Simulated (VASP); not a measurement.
# Ga2AsP (P-4m2) in VASP: further runs

Aim: see how the results for Ga2AsP move with the level of theory and the settings. Levels: PBE, r2SCAN. Tasks: single point.

Everything below comes from runs of VASP 6.6.1. Logs are shortened: lines on timing, memory, paths and dates and some standing lists are left out, and cuts for length are marked.

## Step 1: The cell of the first run

Symmetry: P-4m2, No. 115, tetragonal system. Conventional cell: a = 4.018 Å, b = 4.018 Å, c = 5.673 Å, α = 90.00°, β = 90.00°, γ = 90.00°. Within 3.2 Å of P (site symmetry -4m2) lie 4 Ga at 2.43 Å. Ga (site symmetry 2mm) has 2 P at 2.43 Å and 2 As at 2.49 Å within 3.2 Å. As (site symmetry -4m2) has 4 Ga at 2.49 Å within 3.3 Å.

## Step 2: Single point, PBE (22.89 Å³/atom)

Contents of INCAR:

```
SYSTEM = Ga2AsP
PREC = Accurate
ENCUT = 520
EDIFF = 1E-6
ISMEAR = 0
SIGMA = 0.01
LREAL = .False.
LASPH = .True.
NELM = 60
ALGO = Normal
ISIF = 2
LWAVE = .False.
LCHARG = .False.
GGA = PE
NBANDS = 26
```

Contents of KPOINTS:

```
Automatic mesh
0
Gamma
  6 6 4
  0 0 0
```

Contents of POSCAR:

```
Ga2AsP
1.0
    4.0177575414      0.0000000000      0.0000000000
    0.0000000000      4.0177575414      0.0000000000
    0.0000000000      0.0000000000      5.6727410162
P Ga As
1 2 1
Direct
    0.0000000000      0.0000000000      0.0000000000
    0.0000000000      0.5000000000      0.7590371077
    0.5000000000      0.0000000000      0.2409628923
    0.5000000000      0.5000000000      0.5000000000
```

Potentials or basis: VASP PAW PBE potentials, release 64 (P, Ga_d, As).

The run is started by

```bash
$ cat potpaw_PBE.64/P/POTCAR potpaw_PBE.64/Ga_d/POTCAR potpaw_PBE.64/As/POTCAR > POTCAR
$ mpirun -np 1 vasp_std > vasp.out
```

OUTCAR:

```text
SYSTEM = Ga2AsP
   PREC = Accurate
   ENCUT = 520
   EDIFF = 1E-6
   ISMEAR = 0
   LREAL = .False.
   LASPH = .True.
   NELM = 60
   ISIF = 2
   GGA = PE

 ion  position               nearest neighbor table
   1  0.000  0.000  0.000-   2 2.43   3 2.43   2 2.43   3 2.43
   2  0.000  0.500  0.759-   1 2.43   1 2.43   4 2.49   4 2.49
   3  0.500  0.000  0.241-   1 2.43   1 2.43   4 2.49   4 2.49
   4  0.500  0.500  0.500-   2 2.49   3 2.49   3 2.49   2 2.49

  LATTYP: Found a simple tetragonal cell.
 ALAT       =     4.0177575414
 C/A-ratio  =     1.4119172095

  Lattice vectors:

 A1 = (   4.0177575414,   0.0000000000,   0.0000000000)
 A2 = (   0.0000000000,   4.0177575414,   0.0000000000)
 A3 = (   0.0000000000,   0.0000000000,   5.6727410162)

Analysis of symmetry for initial positions (statically):
=====================================================================
 Subroutine PRICEL returns:
 Original cell was already a primitive cell.

 Routine SETGRP: Setting up the symmetry group for a
 simple tetragonal supercell.

 Subroutine GETGRP returns: Found  8 space group operations
 (whereof  8 operations were pure point group operations)
 out of a pool of 16 trial point group operations.

The static configuration has the point symmetry D_2d.

Analysis of symmetry for dynamics (positions and initial velocities):
=====================================================================
 Subroutine PRICEL returns:
 Original cell was already a primitive cell.

 Routine SETGRP: Setting up the symmetry group for a
 simple tetragonal supercell.

 Subroutine GETGRP returns: Found  8 space group operations
 (whereof  8 operations were pure point group operations)
 out of a pool of 16 trial point group operations.

The dynamic configuration has the point symmetry D_2d.

 Subroutine INISYM returns: Found  8 space group operations
 (whereof  8 operations are pure point group operations),
 and found     1 'primitive' translations

----------------------------------------------------------------------------------------

                                     Primitive cell

  volume of cell :      91.5715

  direct lattice vectors                    reciprocal lattice vectors
     4.017757541  0.000000000  0.000000000     0.248895059  0.000000000  0.000000000
     0.000000000  4.017757541  0.000000000     0.000000000  0.248895059  0.000000000
     0.000000000  0.000000000  5.672741016     0.000000000  0.000000000  0.176281624

  length of vectors
     4.017757541  4.017757541  5.672741016     0.248895059  0.248895059  0.176281624

  position of ions in fractional coordinates (direct lattice)
     0.000000000  0.000000000  0.000000000
     0.000000000  0.500000000  0.759037108
     0.500000000  0.000000000  0.240962892
     0.500000000  0.500000000  0.500000000

  ion indices of the primitive-cell ions
   primitive index   ion index
                 1           1
                 2           2
                 3           3
                 4           4

----------------------------------------------------------------------------------------

 KPOINTS: Automatic mesh

Automatic generation of k-mesh.
 Grid dimensions read from file:
 generate k-points for:    6    6    4

 Generating k-lattice:

  Cartesian coordinates                     Fractional coordinates (reciprocal lattice)
     0.041482510  0.000000000  0.000000000     0.166666667  0.000000000  0.000000000
     0.000000000  0.041482510  0.000000000     0.000000000  0.166666667  0.000000000
     0.000000000  0.000000000  0.044070406     0.000000000  0.000000000  0.250000000

  Length of vectors
     0.041482510  0.041482510  0.044070406

  Shift w.r.t. Gamma in fractional coordinates (k-lattice)
     0.000000000  0.000000000  0.000000000

 Subroutine IBZKPT returns following result:
 ===========================================

 Found     30 irreducible k-points:

 Following reciprocal coordinates:
            Coordinates               Weight
  0.000000  0.000000  0.000000      1.000000
  0.166667  0.000000  0.000000      4.000000
  0.333333  0.000000  0.000000      4.000000
  0.500000  0.000000  0.000000      2.000000
  0.166667  0.166667  0.000000      4.000000
  0.333333  0.166667  0.000000      8.000000
[... 16 lines left out ...]
  0.333333  0.000000  0.500000      4.000000
  0.500000  0.000000  0.500000      2.000000
 [... further k-points ...]
   k-points           NKPTS =     30   k-points in BZ     NKDIM =     30   number of bands    NBANDS=     26
   number of dos      NEDOS =    301   number of ions     NIONS =      4
   total plane-waves  NPLWV =  37800
   dimension x,y,z NGX =    30 NGY =   30 NGZ =   42
   dimension x,y,z NGXF=    60 NGYF=   60 NGZF=   84
   ions per type =               1   2   1
   NGX,Y,Z   is equivalent  to a cutoff of  12.41, 12.41, 12.31 a.u.
   NGXF,Y,Z  is equivalent  to a cutoff of  24.83, 24.83, 24.62 a.u.
 SYSTEM =  Ga2AsP
[... 34 lines left out ...]
   GGA     = PE    functional components
   LHFCALC =     F    Hartree Fock is set to
   AEXX    =    0.0000 exact exchange contribution
   IVDW    =     0    specifies the selected vdW correction
   LEPSILON=     F    determine dielectric tensor
   LRPA    =     F    only Hartree local field effects (RPA)
 non-spin polarized calculation
 Gauss-broadening in eV      SIGMA  =   0.01
  energy-cutoff  :      520.00
  volume of cell :       91.57
 maximum number of plane-waves:      2489
 NGX is ok and might be reduce to    30
   NGX = 15   NGY = 15   NGZ = 21

 number of electron      36.0000010 magnetization

 Free energy of the ion-electron system (eV)
  ---------------------------------------------------
  ext. energy  EPLUGINS =         0.00000000
  ---------------------------------------------------
  free energy    TOTEN  =       -17.33685217 eV

  energy without entropy =      -17.33685217  energy(sigma->0) =      -17.33685217

 E-fermi :   3.7326     XC(G=0):  -9.4062

 val. band max:        3.6693552511   @ k =   0.0000   0.0000   0.0000
 cond. band min:       4.2601893062   @ k =   0.0000   0.0000   0.0000
 fundamental gap:      0.5908340551
 Fermi energy:         3.7325649932

 k-point     1 :       0.0000    0.0000    0.0000
  band No.  band energies     occupation
      1     -11.0351      2.00000
      2     -10.9471      2.00000
      3     -10.9471      2.00000
      4     -10.9457      2.00000
      5     -10.9016      2.00000
      6     -10.9016      2.00000
[... 18 lines left out ...]
     25      11.5550      0.00000
     26      13.3008      0.00000

 k-point     2 :       0.1667    0.0000    0.0000
  band No.  band energies     occupation
      1     -11.0295      2.00000
      2     -10.9590      2.00000
      3     -10.9440      2.00000
      4     -10.9408      2.00000
      5     -10.9084      2.00000
      6     -10.9045      2.00000
[... 18 lines left out ...]
     25      11.9894      0.00000
     26      12.1566      0.00000

 k-point     3 :       0.3333    0.0000    0.0000
  band No.  band energies     occupation
      1     -11.0181      2.00000
      2     -10.9833      2.00000
      3     -10.9356      2.00000
      4     -10.9327      2.00000
      5     -10.9176      2.00000
      6     -10.9125      2.00000
[... 18 lines left out ...]
     25      10.5852      0.00000
     26      11.1771      0.00000

 k-point     4 :       0.5000    0.0000    0.0000
  band No.  band energies     occupation
      1     -11.0076      2.00000
      2     -11.0007      2.00000
      3     -10.9301      2.00000
      4     -10.9265      2.00000
      5     -10.9215      2.00000
      6     -10.9205      2.00000
[... 18 lines left out ...]
     25       9.4082      0.00000
     26       9.7250      0.00000
[... 496 lines left out ...]
      1     -10.9964      2.00000
      2     -10.9950      2.00000
      3     -10.9319      2.00000
      4     -10.9299      2.00000
      5     -10.9236      2.00000
      6     -10.9219      2.00000
[... 18 lines left out ...]
     25       9.5829      0.00000
     26       9.6328      0.00000

 k-point    23 :       0.3333    0.0000    0.5000
  band No.  band energies     occupation
      1     -11.0046      2.00000
      2     -10.9991      2.00000
      3     -10.9336      2.00000
      4     -10.9314      2.00000
      5     -10.9249      2.00000
      6     -10.9248      2.00000
[... 18 lines left out ...]
     25      10.5594      0.00000
     26      11.2689      0.00000

 k-point    24 :       0.5000    0.0000    0.5000
  band No.  band energies     occupation
      1     -11.0109      2.00000
      2     -11.0025      2.00000
      3     -10.9330      2.00000
      4     -10.9322      2.00000
      5     -10.9264      2.00000
      6     -10.9237      2.00000
[... 18 lines left out ...]
     25      11.3149      0.00000
     26      11.7635      0.00000

 [... further k-points ...]

------------------------ aborting loop because EDIFF is reached ----------------------------------------

  FORCE on cell =-STRESS in cart. coord.  units (eV):
  Direction    XX          YY          ZZ          XY          YZ          ZX
  --------------------------------------------------------------------------------------
  -------------------------------------------------------------------------------------
  Total       -1.0284808     -1.0284808     -1.0278584      0.0000000      0.0000000      0.0000000
  in kB      -17.9947726    -17.9947726    -17.9838833      0.0000000      0.0000000      0.0000000
  external PRESSURE =     -17.9911428 kB  Pullay stress =       0.0000000 kB

 VOLUME and BASIS-vectors are now :
 -----------------------------------------------------------------------------
  energy-cutoff  :      520.00
  volume of cell :       91.57
      direct lattice vectors                 reciprocal lattice vectors
     4.017757541  0.000000000  0.000000000     0.248895059  0.000000000  0.000000000
     0.000000000  4.017757541  0.000000000     0.000000000  0.248895059  0.000000000
     0.000000000  0.000000000  5.672741016     0.000000000  0.000000000  0.176281624

 POSITION                                       TOTAL-FORCE (eV/Angst)
 -----------------------------------------------------------------------------------
      0.00000      0.00000      0.00000         0.000000      0.000000      0.000000
      0.00000      2.00888      4.30582         0.000000      0.000000      0.003233
      2.00888      0.00000      1.36692         0.000000      0.000000     -0.003233
      2.00888      2.00888      2.83637         0.000000     -0.000000      0.000000
 -----------------------------------------------------------------------------------
    total drift:                                0.000000      0.000000     -0.000000

  FREE ENERGIE OF THE ION-ELECTRON SYSTEM (eV)
  ---------------------------------------------------
  free  energy   TOTEN  =       -17.3368521664 eV

  energy  without entropy=      -17.3368521664  energy(sigma->0) =      -17.33685217
```

It took 64 s on 1 thread of Intel Xeon 6975P-C (Granite Rapids), shared host; peak memory 0.22 GiB.

What came out:

| Quantity | Value |
| --- | --- |
| Free energy | -17.3369 eV |
| Pressure | -1.8 GPa |
| Largest force | 0.003 eV/Å |
| Band gap on the k mesh | 0.59 eV |

Forces on the atoms (eV/Å):
```
P    0.000  0.000  0.000
Ga   0.000  0.000  0.003
Ga   0.000  0.000 -0.003
As   0.000  0.000  0.000
```

Levels at points of the mesh, in eV from the valence-band top:
| k point | band 16 | band 17 | band 18 | band 19 | band 20 | band 21 |
| --- | --- | --- | --- | --- | --- | --- |
| (0.00, 0.00, 0.00) | -0.03 | 0.00 | 0.00 | 0.59 | 1.66 | 1.69 |
| (0.50, 0.00, 0.00) | -3.09 | -1.42 | -0.86 | 2.53 | 2.99 | 5.37 |
| (0.50, 0.50, 0.00) | -2.47 | -2.47 | -2.36 | 1.41 | 1.75 | 1.75 |
| (0.00, 0.00, 0.50) | -1.83 | -1.31 | -1.31 | 1.85 | 2.26 | 3.24 |
| (0.50, 0.00, 0.50) | -1.08 | -1.03 | -0.77 | 1.08 | 1.11 | 4.45 |
| (0.50, 0.50, 0.50) | -3.27 | -3.13 | -3.08 | 4.41 | 4.41 | 4.63 |

## Step 3: Single point, PBE (23.56 Å³/atom)

This run uses another cell than the first one, of 23.56 Å³/atom.

Contents of INCAR:

```
PREC = Accurate
ENCUT = 520
EDIFF = 1E-7
ISMEAR = 0
SIGMA = 0.01
LREAL = False
LASPH = True
NELM = 60
ALGO = Normal
ISIF = 2
LWAVE = False
LCHARG = False
GGA = PE
NBANDS = 26
```

Contents of KPOINTS:

```
Automatic mesh
0
Gamma
  6 6 4
```

Contents of POSCAR:

```
Ga2AsP
1.0
    4.0563921955      0.0000000000      0.0000000000
    0.0000000000      4.0563921955      0.0000000000
    0.0000000000      0.0000000000      5.7272899492
P Ga As
1 2 1
Direct
    0.0000000000      0.0000000000      0.0000000000
    0.0000000000      0.5000000000      0.7590371077
    0.5000000000      0.0000000000      0.2409628923
    0.5000000000      0.5000000000      0.5000000000
```

Potentials or basis: VASP PAW PBE potentials, release 64 (P, Ga_d, As).

The run is started by

```bash
$ cat potpaw_PBE.64/P/POTCAR potpaw_PBE.64/Ga_d/POTCAR potpaw_PBE.64/As/POTCAR > POTCAR
$ mpirun -np 1 vasp_std > vasp.out
```

Run time: 75 s. Hardware: 1 thread of Intel Xeon 6975P-C (Granite Rapids), shared host; peak memory 0.23 GiB.

The run converged. Its results:

| Item | Value |
| --- | --- |
| Free energy | -17.2933 eV |
| Pressure | -3.4 GPa |
| Largest force | 0.006 eV/Å |
| Band gap on the k mesh | 0.38 eV |

Forces in eV/Å, atoms in the order of the input:
```
P    0.000  0.000  0.000
Ga   0.000  0.000 -0.006
Ga   0.000  0.000  0.006
As   0.000  0.000  0.000
```

Levels at points of the mesh, in eV from the valence-band top:
```
           k point  band 14  band 15  band 16  band 17  band 18  band 19  band 20  band 21  band 22  band 23
(0.00, 0.00, 0.00)    -2.43    -2.43    -0.03     0.00     0.00     0.38     1.70     1.71     3.77     3.77
(0.50, 0.00, 0.00)    -5.17    -3.02    -2.97    -1.37    -0.83     2.46     2.90     5.30     5.32     5.52
(0.50, 0.50, 0.00)    -6.40    -2.50    -2.38    -2.38    -2.27     1.46     1.76     1.76     1.96     9.24
(0.00, 0.00, 0.50)    -3.77    -1.76    -1.76    -1.25    -1.25     1.85     2.28     3.15     3.30     6.27
(0.50, 0.00, 0.50)    -6.05    -1.32    -1.04    -1.00    -0.74     1.01     1.03     4.44     4.54     4.69
(0.50, 0.50, 0.50)    -6.24    -3.15    -3.15    -3.01    -2.96     4.27     4.27     4.61     4.70     5.39
```

Caveat: the cell stands under tension.

## Step 4: Single point, PBE

This run uses another cell than the first one, of 21.46 Å³/atom.

Contents of INCAR:

```
SYSTEM = Ga2AsP
PREC = Accurate
ENCUT = 520
EDIFF = 1E-7
ISMEAR = 0
SIGMA = 0.01
LREAL = .False.
LASPH = .True.
NELM = 80
ALGO = Normal
ISIF = 2
LWAVE = .False.
LCHARG = .True.
GGA = PE
LELF = .True.
LVHAR = .True.
NBANDS = 26
```

Contents of KPOINTS:

```
regular mesh
0
Gamma
  6 6 6
  0 0 0
```

Contents of POSCAR:

```
Ga2AsP
1.0
    3.9313280002      0.0000000000      0.0000000000
    0.0000000000      3.9313280002      0.0000000000
    0.0000000000      0.0000000000      5.5531814483
P Ga As
1 2 1
Direct
    0.0000000000      0.0000000000      0.0000000000
    0.0000000000      0.5000000000      0.7585251818
    0.5000000000      0.0000000000      0.2414748182
    0.5000000000      0.5000000000      0.5000000000
```

The run is started by

```bash
$ cat potpaw_PBE.64/P/POTCAR potpaw_PBE.64/Ga_d/POTCAR potpaw_PBE.64/As/POTCAR > POTCAR
$ mpirun -np 1 vasp_std > vasp.out
```

Wall time 1.7 min (1 thread of Intel Xeon 6975P-C (Granite Rapids), shared host); peak memory 0.23 GiB.

Results (log left out):

* Free energy: -17.3254 eV
* Pressure: 2.7 GPa
* Largest force: 0.073 eV/Å
* Band gap on the k mesh: 1.08 eV

Forces in eV/Å, atoms in the order of the input:
```
P    0.000  0.000  0.000
Ga   0.000  0.000  0.073
Ga   0.000  0.000 -0.073
As   0.000  0.000  0.000
```

Levels at points of the mesh, in eV from the valence-band top:
```tsv
k point	band 16	band 17	band 18	band 19	band 20	band 21
(0.00, 0.00, 0.00)	-0.03	0.00	0.00	1.08	1.55	1.66
(0.50, 0.00, 0.00)	-3.37	-1.52	-0.96	2.66	3.16	5.54
(0.50, 0.50, 0.00)	-2.69	-2.69	-2.57	1.29	1.72	1.72
(0.00, 0.00, 0.50)	-1.97	-1.45	-1.45	1.83	2.21	3.43
(0.50, 0.00, 0.50)	-1.18	-1.12	-0.86	1.27	1.30	4.44
(0.50, 0.50, 0.50)	-3.57	-3.42	-3.38	4.67	4.70	4.70
```

## Step 5: Single point, r2SCAN (20.17 Å³/atom)

This run uses another cell than the first one, of 20.17 Å³/atom.

Contents of POSCAR:

```
Ga2AsP
1.0
    3.8510742978      0.0000000000      0.0000000000
    0.0000000000      3.8510742978      0.0000000000
    0.0000000000      0.0000000000      5.4398194059
P Ga As
1 2 1
Direct
    0.0000000000      0.0000000000      0.0000000000
    0.0000000000      0.5000000000      0.7585251818
    0.5000000000      0.0000000000      0.2414748182
    0.5000000000      0.5000000000      0.5000000000
```

Contents of INCAR.step1:

```
PREC = Accurate
ENCUT = 520
ISMEAR = 0
SIGMA = 0.01
LREAL = False
LASPH = True
NELM = 60
NBANDS = 26
GGA = PE
ALGO = Normal
EDIFF = 1E-4
LWAVE = True
LCHARG = False
```

Contents of INCAR.step2:

```
PREC = Accurate
ENCUT = 520
EDIFF = 1E-6
ISMEAR = 0
SIGMA = 0.01
LREAL = False
LASPH = True
NELM = 60
ALGO = Normal
ISIF = 2
LWAVE = False
LCHARG = False
METAGGA = R2SCAN
LMIXTAU = True
NBANDS = 26
ISTART = 1
```

Contents of KPOINTS:

```
Automatic mesh
0
Gamma
  6 6 4
```

The run is started by

```bash
$ cat potpaw_PBE.64/P/POTCAR potpaw_PBE.64/Ga_d/POTCAR potpaw_PBE.64/As/POTCAR > POTCAR
$ cp INCAR.step1 INCAR
$ mpirun -np 1 vasp_std > vasp.out
$ cp INCAR.step2 INCAR
$ mpirun -np 1 vasp_std > vasp.out
```

Run time: 3.4 min. Hardware: 1 thread of Intel Xeon 6975P-C (Granite Rapids), shared host; peak memory 0.22 GiB.

It converged, with:

```
Free energy            : -48.3884 eV
Pressure               : 5.8 GPa
Largest force          : 0.034 eV/Å
Band gap on the k mesh : 1.42 eV (least direct gap 1.65 eV)
```

Forces on the atoms (eV/Å):
```
P    0.000  0.000  0.000
Ga   0.000  0.000  0.034
Ga   0.000  0.000 -0.034
As   0.000  0.000  0.000
```

Levels at points of the mesh, in eV from the valence-band top:
```csv
k point,band 15,band 16,band 17,band 18,band 19,band 20,band 21,band 22
"(0.00, 0.00, 0.00)",-3.07,-0.03,0.00,0.00,1.65,1.89,2.16,4.08
"(0.50, 0.00, 0.00)",-3.79,-3.75,-1.69,-1.10,3.11,3.68,6.19,6.20
"(0.50, 0.50, 0.00)",-3.16,-3.03,-3.03,-2.91,1.42,1.95,1.96,1.96
"(0.00, 0.00, 0.50)",-2.21,-2.21,-1.66,-1.66,2.06,2.44,3.95,4.12
"(0.50, 0.00, 0.50)",-1.62,-1.32,-1.27,-0.98,1.83,1.86,4.76,4.88
"(0.50, 0.50, 0.50)",-3.99,-3.99,-3.83,-3.80,5.01,5.12,5.41,5.41
```

Caveat: the cell stands under pressure; the PAW data sets were made with another functional, which shifts forces and pressure a little. A k mesh can miss the band edges.

## Step 6: The runs side by side

| level | cell | k mesh | gap on the mesh (eV) | pressure (GPa) | largest force (eV/Å) |
| --- | --- | --- | --- | --- | --- |
| PBE | a = 4.018, b = 4.018, c = 5.673 Å, 4 atoms | 6 × 6 × 4 | 0.59 | -1.8 | - |
| PBE | a = 4.056, b = 4.056, c = 5.727 Å, 4 atoms | 6 × 6 × 4 | 0.38 | -3.4 | 0.01 |
| PBE | a = 3.931, b = 3.931, c = 5.553 Å, 4 atoms | 6 × 6 × 6 | 1.08 | 2.7 | 0.07 |
| r2SCAN | a = 3.851, b = 3.851, c = 5.440 Å, 4 atoms | 6 × 6 × 4 | 1.42 | 5.8 | 0.03 |

Alike in all rows: task single point; potentials or basis VASP PAW PBE potentials, release 64 (P, Ga_d, As); no spin polarisation; cutoff (eV) 520; smearing gaussian 0.01 eV.

Caveats: the cell stands under tension (at least some runs); the cell stands under pressure (at least some runs); the PAW data sets were made with another functional, which shifts forces and pressure a little (at least some runs).

Total energies depend on the potentials used, so only differences within one code and one set of settings carry meaning.
